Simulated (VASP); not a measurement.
Set up this calculation in VASP 6.6.1, as the native input.

```yaml
Task: single point
Functional: r2SCAN
Potentials_or_basis: VASP PAW PBE potentials, release 64 (Rh_sv_GW)
Cutoff: 680 eV
k_mesh: 24 × 24 × 24
Occupations: gaussian, width 0.15 eV
Spin: no spin polarisation
Dipole_correction: no
Further_INCAR_settings: ALGO = Normal; EDIFF = 1e-06; NBANDS = 14
```

Rh:

```
Rh
1.0
    -0.09091    1.85720    1.85720
     1.85720   -0.09091    1.85720
     1.85720    1.85720   -0.09091
Rh
1
Direct
  0.00000 0.00000 0.00000
```

This cell differs from its parent crystal: ratio of the length along [111] to the lengths across it x 0.93, volume and fractional coordinates fixed.

These files were run (other wordings do the same):

POSCAR

```
Rh
1.0
   -0.0909117911      1.8571980184      1.8571980184
    1.8571980184     -0.0909117911      1.8571980184
    1.8571980184      1.8571980184     -0.0909117911
Rh
1
Direct
    0.0000000000      0.0000000000      0.0000000000
```

INCAR.step1

```
  PREC = Accurate
  ENCUT = 680
  ISMEAR = 0
  SIGMA = 0.15
  LREAL = F
  LASPH = T
  NELM = 120
  NBANDS = 14
  GGA = PE
  ALGO = Normal
  EDIFF = 1E-5
  LWAVE = T
  LCHARG = F
  GGA_COMPAT = F
```

INCAR.step2

```
  PREC = Accurate
  ENCUT = 680
  EDIFF = 1E-6
  ISMEAR = 0
  SIGMA = 0.15
  LREAL = F
  LASPH = T
  NELM = 120
  ALGO = Normal
  ISIF = 2
  LWAVE = F
  LCHARG = F
  METAGGA = R2SCAN
  LMIXTAU = T
  NBANDS = 14
  ISTART = 1
  GGA_COMPAT = F
```

KPOINTS

```
regular mesh
0
Gamma
  24 24 24
```

Potentials or basis: VASP PAW PBE potentials, release 64 (Rh_sv_GW).

Command:

```console
$ cat potpaw_PBE.64/Rh_sv_GW/POTCAR > POTCAR
$ cp INCAR.step1 INCAR
$ mpirun -np 1 vasp_std > vasp.out
$ cp INCAR.step2 INCAR
$ mpirun -np 1 vasp_std > vasp.out
```

It gave:

- Pressure: 1.4 GPa
- Band gap on the k mesh: zero (an odd number of electrons rules out a gap without spin polarisation)

Caveat: the PAW data sets were made with another functional, which shifts forces and pressure a little.

Wall time 14 min on 1 thread of Intel(R) Xeon(R) Platinum 8259CL CPU @ 2.50GHz (Skylake/Cascade Lake), on a shared host, peak memory 0.57 GiB.
